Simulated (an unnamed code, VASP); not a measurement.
**SnSe2: VASP beside the unnamed code**

```
Sn Se
1.0
     0.00000    3.89243    5.91745
     1.96876    0.00000    5.91745
     1.96876    3.89243    0.00000
Sn Se
1 2
Direct
  0.00000 0.00000 0.00000
  0.34279 0.34279 0.65721
  0.65721 0.65721 0.34279
```

Alike in both runs: functional PBE; k mesh 6 × 6 × 6; occupations gaussian, width 0.1 eV; no spin polarisation.

The unnamed code relaxed the structure, and its values are those at the end. VASP's run is a single point on that final structure, the one shown.

|  | VASP | unnamed code |
| --- | --- | --- |
| version | VASP 6.6.1 | unnamed code |
| potentials or method | VASP PAW PBE potentials, release 64 (Sn_d, Se) | scalar-relativistic, plane waves, PAW |
| plane-wave cutoff (eV) | 520 | 420 |
| valence electrons in the cell | 26 | 46 |

The unnamed code gave:

- gap on the k mesh at the Fermi level (eV): none
- pressure (GPa): 0.0
- rms of the force components (eV/Å): 0.002

Q: Which values does VASP return?

A: gap on the k mesh at the Fermi level (eV): none; pressure (GPa): 0.0; rms of the force components (eV/Å): 0.004.

A gap of «none» marks a metal or a gap that the smearing closes. VASP's potentials hold 26 valence electrons a cell and the unnamed code's 46, so a difference there can come from the potentials and not from the codes.

Cost of the runs:

|  | VASP | unnamed code |
| --- | --- | --- |
| wall time | not given | 95 s |
| run on | 1 core | 1 thread |
| processor | Intel Xeon 6975P-C (Granite Rapids) | Arm Neoverse V2 |
| launch command | `mpirun -np 1 vasp_std > vasp.out` | `dft run input.yaml --threads 1 --pin off --max-ram 2560MiB --backend cpu --events-out ev --progress --plain --runs-dir out` |

Each time is that of a single run on a shared host, so it is rough. The unnamed code's time covers its whole relaxation, of 16 steps. The unnamed code was a development build.
